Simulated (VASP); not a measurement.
# ZrB2 (P6/mmm) in VASP: electric field gradients with PBEsol

Aim: the electric field gradients of ZrB2 with PBEsol.

Everything below comes from runs of VASP 6.6.1. Logs are shortened: lines on timing, memory, paths and dates and some standing lists are left out, and cuts for length are marked.

### 1 The cell of the first run

It takes space group P6/mmm (No. 191, hexagonal). Conventional cell: a = 3.170 Å, b = 3.170 Å, c = 3.533 Å, α = 90.00°, β = 90.00°, γ = 120.00°. Zr (site symmetry 6/mmm) has 12 B at 2.54 Å and 8 Zr at 3.17 to 3.53 Å within 3.6 Å. Within 2.4 Å of B (site symmetry -6m2) lie 3 B at 1.83 Å.

### 2 Electric field gradients, PBEsol

INCAR

```
SYSTEM = ZrB2
  PREC = Accurate
  ENCUT = 420
  EDIFF = 1E-8
  ISMEAR = -1
  SIGMA = 0.05
  LREAL = .False.
  LASPH = .True.
  NELM = 120
  ALGO = Normal
  ISIF = 2
  LWAVE = .False.
  LCHARG = .False.
  GGA = PS
  LEFG = .True.
  NBANDS = 69
  GGA_COMPAT = .False.
```

KPOINTS

```
Automatic mesh
0
Gamma
  7 7 5
  0 0 0
```

POSCAR

```
ZrB2
1.0
    4.7550000000      2.7453005300      0.0000000000
   -4.7550000000      2.7453005300      0.0000000000
    0.0000000000      0.0000000000      7.0660000000
Zr B
6 12
Direct
    0.0000000000      0.0000000000      0.0000000000
    0.0000000000      0.0000000000      0.5000000000
    0.3333333333      0.6666666667      0.0000000000
    0.3333333333      0.6666666667      0.5000000000
    0.6666666667      0.3333333333      0.0000000000
    0.6666666667      0.3333333333      0.5000000000
    0.3333333333      0.3333333334      0.2500000000
    0.3333333333      0.3333333334      0.7500000000
    0.6666666667      0.0000000000      0.2500000000
    0.6666666667      0.0000000000      0.7500000000
    0.0000000000      0.6666666667      0.2500000000
    0.0000000000      0.6666666667      0.7500000000
    0.3333333333      1.0000000000      0.2500000000
    0.3333333333      1.0000000000      0.7500000000
    0.6666666667      0.6666666666      0.2500000000
    0.6666666667      0.6666666666      0.7500000000
    0.0000000000      0.3333333333      0.2500000000
    0.0000000000      0.3333333333      0.7500000000
```

Potentials or basis: VASP PAW PBE potentials, release 64 (Zr_sv, B).

Run with:

```
$ cat potpaw_PBE.64/Zr_sv/POTCAR potpaw_PBE.64/B/POTCAR > POTCAR
$ mpirun -np 1 vasp_std > vasp.out
```

OUTCAR:

```text
SYSTEM = ZrB2
   PREC = Accurate
   ENCUT = 420
   EDIFF = 1E-8
   ISMEAR = -1
   LREAL = .False.
   LASPH = .True.
   NELM = 120
   ISIF = 2
   GGA = PS

 ion  position               nearest neighbor table
   1  0.000  0.000  0.000-   9 2.54  10 2.54  11 2.54  12 2.54  13 2.54  14 2.54  17 2.54  18 2.54
                            15 2.54  16 2.54   7 2.54   8 2.54   3 3.17   5 3.17   5 3.17   3 3.17
   2  0.000  0.000  0.500-   9 2.54  10 2.54  11 2.54  12 2.54  13 2.54  14 2.54  17 2.54  18 2.54
                            15 2.54  16 2.54   7 2.54   8 2.54   4 3.17   6 3.17   6 3.17   4 3.17
   3  0.333  0.667  0.000-  11 2.54  12 2.54  13 2.54  14 2.54   7 2.54   8 2.54   9 2.54  10 2.54
                            17 2.54  18 2.54  15 2.54  16 2.54   1 3.17   5 3.17   5 3.17   1 3.17
   4  0.333  0.667  0.500-  11 2.54  12 2.54  13 2.54  14 2.54   7 2.54   8 2.54   9 2.54  10 2.54
                            17 2.54  18 2.54  15 2.54  16 2.54   2 3.17   6 3.17   6 3.17   2 3.17
   5  0.667  0.333  0.000-   9 2.54  10 2.54  17 2.54  18 2.54  15 2.54  16 2.54  11 2.54  12 2.54
                            13 2.54  14 2.54   7 2.54   8 2.54   1 3.17   3 3.17   3 3.17   1 3.17
   6  0.667  0.333  0.500-   9 2.54  10 2.54  17 2.54  18 2.54  15 2.54  16 2.54  11 2.54  12 2.54
                            13 2.54  14 2.54   7 2.54   8 2.54   2 3.17   4 3.17   4 3.17   2 3.17
   7  0.333  0.333  0.250-  17 1.83  15 1.83  13 1.83   4 2.54   3 2.54   2 2.54   1 2.54   6 2.54
                             5 2.54
   8  0.333  0.333  0.750-  18 1.83  16 1.83  14 1.83   4 2.54   3 2.54   2 2.54   1 2.54   6 2.54
                             5 2.54
   9  0.667  0.000  0.250-  17 1.83  15 1.83  13 1.83   6 2.54   1 2.54   2 2.54   5 2.54   4 2.54
[... 26 lines left out ...]
 A1 = (   4.7550000000,   2.7453005300,   0.0000000000)
 A2 = (  -4.7550000000,   2.7453005300,   0.0000000000)
 A3 = (   0.0000000000,   0.0000000000,   7.0660000000)

Analysis of symmetry for initial positions (statically):
=====================================================================
 Subroutine PRICEL returns following result:

  LATTYP: Found a hexagonal cell.
 ALAT       =     3.1699999997
 C/A-ratio  =     1.1145110411

  Lattice vectors:

 A1 = (  -1.5849999994,  -2.7453005300,   0.0000000000)
 A2 = (   3.1699999997,   0.0000000000,   0.0000000000)
 A3 = (   0.0000000000,   0.0000000000,   3.5330000000)

   6 primitive cells build up your supercell.

 Routine SETGRP: Setting up the symmetry group for a
 hexagonal supercell.

 Subroutine GETGRP returns: Found 24 space group operations
 (whereof 24 operations were pure point group operations)
 out of a pool of 24 trial point group operations.

The static configuration has the point symmetry D_6h.
[... 1843 lines left out ...]
  Total       -4.0981421     -4.0981421     -4.8420948      0.0000000      0.0000000      0.0000000
  in kB      -35.5920946    -35.5920946    -42.0532755      0.0000000      0.0000000      0.0000000
  external PRESSURE =     -37.7458216 kB  Pullay stress =       0.0000000 kB

 VOLUME and BASIS-vectors are now :
 -----------------------------------------------------------------------------
  energy-cutoff  :      420.00
  volume of cell :      184.48
      direct lattice vectors                 reciprocal lattice vectors
     4.755000000  2.745300530  0.000000000     0.105152471  0.182129422  0.000000000
    -4.755000000  2.745300530  0.000000000    -0.105152471  0.182129422  0.000000000
     0.000000000  0.000000000  7.066000000     0.000000000  0.000000000  0.141522785

 POSITION                                       TOTAL-FORCE (eV/Angst)
 -----------------------------------------------------------------------------------
      0.00000      0.00000      0.00000        -0.000000     -0.000000     -0.000000
      0.00000      0.00000      3.53300        -0.000000      0.000000     -0.000000
     -1.58500      2.74530      0.00000        -0.000000      0.000000     -0.000000
     -1.58500      2.74530      3.53300        -0.000000     -0.000000     -0.000000
      1.58500      2.74530      0.00000         0.000000      0.000000     -0.000000
      1.58500      2.74530      3.53300         0.000000      0.000000     -0.000000
[... 10 lines left out ...]
     -1.58500      0.91510      1.76650        -0.000000     -0.000000      0.000000
     -1.58500      0.91510      5.29950        -0.000000     -0.000000      0.000000
 -----------------------------------------------------------------------------------
    total drift:                                0.000000     -0.000000     -0.000000

  FREE ENERGIE OF THE ION-ELECTRON SYSTEM (eV)
  ---------------------------------------------------
  free  energy   TOTEN  =      -158.4028381756 eV

  energy  without entropy=     -158.3954068041  energy(sigma->0) =     -158.39912249

 Electric field gradients (V/A^2)
---------------------------------------------------------------------
 ion       V_xx      V_yy      V_zz      V_xy      V_xz      V_yz
---------------------------------------------------------------------
   1     -22.051   -22.050    44.101    -0.000    -0.000     0.000
   2     -22.051   -22.050    44.101    -0.000    -0.000     0.000
   3     -22.050   -22.051    44.101    -0.000     0.000     0.000
   4     -22.050   -22.051    44.101    -0.000     0.000     0.000
   5     -22.050   -22.051    44.101    -0.000    -0.000     0.000
   6     -22.050   -22.051    44.101    -0.000     0.000     0.000
[... 10 lines left out ...]
  17      -0.940    -0.940     1.880    -0.000     0.000    -0.000
  18      -0.940    -0.940     1.880    -0.000     0.000    -0.000
---------------------------------------------------------------------

 Electric field gradients after diagonalization (V/A^2)
 (convention: |V_zz| > |V_xx| > |V_yy|)
----------------------------------------------------------------------
 ion       V_xx      V_yy      V_zz     asymmetry (V_yy - V_xx)/ V_zz
----------------------------------------------------------------------
   1     -22.051   -22.050    44.101       0.000
   2     -22.051   -22.050    44.101       0.000
   3     -22.051   -22.050    44.101       0.000
   4     -22.051   -22.050    44.101       0.000
   5     -22.051   -22.050    44.101       0.000
   6     -22.051   -22.050    44.101       0.000
[... 10 lines left out ...]
  17      -0.940    -0.940     1.880       0.000
  18      -0.940    -0.940     1.880       0.000
----------------------------------------------------------------------

           NMR quadrupolar parameters

 Cq : quadrupolar parameter    Cq=e*Q*V_zz/h
 eta: asymmetry parameters     (V_yy - V_xx)/ V_zz
 Q  : nuclear electric quadrupole moment in mb (millibarn)
----------------------------------------------------------------------
 ion       Cq(MHz)       eta       Q (mb)
----------------------------------------------------------------------
   1       0.107       0.000       1.000
   2       0.107       0.000       1.000
   3       0.107       0.000       1.000
   4       0.107       0.000       1.000
   5       0.107       0.000       1.000
   6       0.107       0.000       1.000
[... 10 lines left out ...]
  17       0.005       0.000       1.000
  18       0.005       0.000       1.000
----------------------------------------------------------------------
```

OSZICAR:

```text
N       E                     dE             d eps       ncg     rms          rms(c)
DAV:   1     0.778190514949E+03    0.77819E+03   -0.49303E+04  3312   0.133E+03
DAV:   2    -0.989403635719E+02   -0.87713E+03   -0.84873E+03  3848   0.394E+02
DAV:   3    -0.169185641820E+03   -0.70245E+02   -0.69489E+02  5048   0.919E+01
DAV:   4    -0.173540114733E+03   -0.43545E+01   -0.43465E+01  4864   0.195E+01
DAV:   5    -0.173703160063E+03   -0.16305E+00   -0.16302E+00  4728   0.341E+00    0.544E+01
DAV:   6    -0.158539453415E+03    0.15164E+02   -0.47090E+01  3829   0.218E+01    0.226E+01
DAV:   7    -0.158466671093E+03    0.72782E-01   -0.91810E+00  4742   0.783E+00    0.593E+00
DAV:   8    -0.158424647711E+03    0.42023E-01   -0.16888E+00  3934   0.454E+00    0.302E+00
DAV:   9    -0.158405292625E+03    0.19355E-01   -0.25102E-01  4024   0.175E+00    0.686E-01
DAV:  10    -0.158402838438E+03    0.24542E-02   -0.20124E-02  4539   0.514E-01    0.176E-01
DAV:  11    -0.158402851793E+03   -0.13356E-04   -0.11731E-03  4440   0.150E-01    0.324E-02
DAV:  12    -0.158402840662E+03    0.11131E-04   -0.35498E-05  4912   0.235E-02    0.179E-02
DAV:  13    -0.158402838809E+03    0.18528E-05   -0.36105E-06  4344   0.572E-03    0.556E-03
DAV:  14    -0.158402838419E+03    0.39067E-06   -0.48575E-07  4235   0.252E-03    0.240E-03
DAV:  15    -0.158402838286E+03    0.13240E-06   -0.28107E-08  3120   0.905E-04    0.100E-03
DAV:  16    -0.158402838177E+03    0.10951E-06   -0.31805E-08  3104   0.781E-04    0.780E-05
DAV:  17    -0.158402838176E+03    0.12678E-08   -0.34729E-09  2256   0.306E-04
   1 F= -.15840284E+03 E0= -.15839912E+03  d E =-.743137E-02
```

stdout:

```text
POSCAR found type information on POSCAR ZrB
 POSCAR found :  2 types and      18 ions
 scaLAPACK will be used
 -----------------------------------------------------------------------------
|                                                                             |
|                                                                             |
|     You have a (more or less) 'large supercell' and for larger cells it     |
|     might be more efficient to use real-space projection operators.         |
|     Therefore, try LREAL= Auto in the INCAR file.                           |
[... 14 lines left out ...]
 POSCAR, INCAR and KPOINTS ok, starting setup
 FFT: planning ... GRIDC
 FFT: planning ... GRID_SOFT
 FFT: planning ... GRID
 WAVECAR not read
 entering main loop
ion   1

ion   2

ion   3
[... 27 lines left out ...]
ion  17

ion  18
```

Run time: 4.6 min. Hardware: 1 thread of Oxide Virtual Turin-like, shared host; peak memory 0.31 GiB.

What came out:

- Free energy: -158.4028 eV
- Pressure: -3.8 GPa
- Band gap on the k mesh: zero (bands 54 and 55 overlap by 0.91 eV)
- Largest electric field gradient by atom: Zr +44.1; B +1.9 V/Å²

Stress tensor (GPa, compression positive):
```
-3.56  0.00  0.00
 0.00 -3.56  0.00
 0.00  0.00 -4.21
```

Electric field gradients, principal values (V/Å²):
```
atom    least   middle  greatest (by size)
1 Zr  -22.050  -22.051              44.101
2 Zr  -22.050  -22.051              44.101
3 Zr  -22.050  -22.051              44.101
4 Zr  -22.050  -22.051              44.101
5 Zr  -22.050  -22.051              44.101
6 Zr  -22.050  -22.051              44.101
 7 B   -0.940   -0.940               1.880
 8 B   -0.940   -0.940               1.880
 9 B   -0.940   -0.940               1.880
10 B   -0.940   -0.940               1.880
11 B   -0.940   -0.940               1.880
12 B   -0.940   -0.940               1.880
13 B   -0.940   -0.940               1.880
14 B   -0.940   -0.940               1.880
15 B   -0.940   -0.940               1.880
16 B   -0.940   -0.940               1.880
17 B   -0.940   -0.940               1.880
18 B   -0.940   -0.940               1.880
```

Caveat: the cell stands under tension; without QUAD_EFG the Cq values of the log hold for a quadrupole moment of 1 mb, not for the nuclei; the PAW data sets were made with another functional, which shifts forces and pressure a little.
